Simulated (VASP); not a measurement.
A run of VASP 6.6.1 is set up as follows.

Contents of INCAR:

```
  PREC = Accurate
  ENCUT = 520
  EDIFF = 1E-6
  ISMEAR = -1
  SIGMA = 0.05
  LREAL = False
  LASPH = True
  NELM = 150
  ALGO = Normal
  ISIF = 2
  LWAVE = False
  LCHARG = True
  ISPIN = 2
  MAGMOM = 1.93 -1.93
  LORBIT = 11
  LMAXMIX = 4
  GGA = RE
  LELF = True
  LVHAR = True
  NBANDS = 23
```

File KPOINTS:

```
Automatic mesh
0
Gamma
  13 13 13
```

POSCAR

```
Cr
1.0
    0.0000000000      2.4182163431      2.4182163431
    2.4182163431      0.0000000000      2.4182163431
    2.4182163431      2.4182163431      0.0000000000
Cr
2
Direct
    0.0000000000      0.0000000000      0.0000000000
    0.5000000000      0.5000000000      0.5000000000
```

Potentials or basis: VASP PAW PBE potentials, release 64 (Cr_pv).

Launch:

```bash
$ cat potpaw_PBE.64/Cr_pv/POTCAR > POTCAR
$ mpirun -np 1 vasp_std > vasp.out
```

**Question.** Estimate the net moment.

**Answer.** 0.00 μB per cell.

**Question.** What does it give for the band gap on the k mesh?

**Answer.** Zero (filled and empty bands overlap).

**Question.** Estimate the pressure.

**Answer.** 0.5 GPa.

**Question.** What does it give for the site moments?

**Answer.** Cr +2.11, -2.11 μB.

Caveat: an empty level that is flat over the whole mesh can mark a ghost state of the potentials, or a narrow d or f band; the antiferromagnetic order is the one typed at the start, and another may lie lower; the PAW data sets were made with another functional, which shifts forces and pressure a little.

Time and hardware: the revPBE single point behind this (2 atoms in its input) needed 2.1 min (wall time) on one MPI rank of Intel Xeon Platinum 8488C (Sapphire Rapids). The machine was shared, so the time is rough.
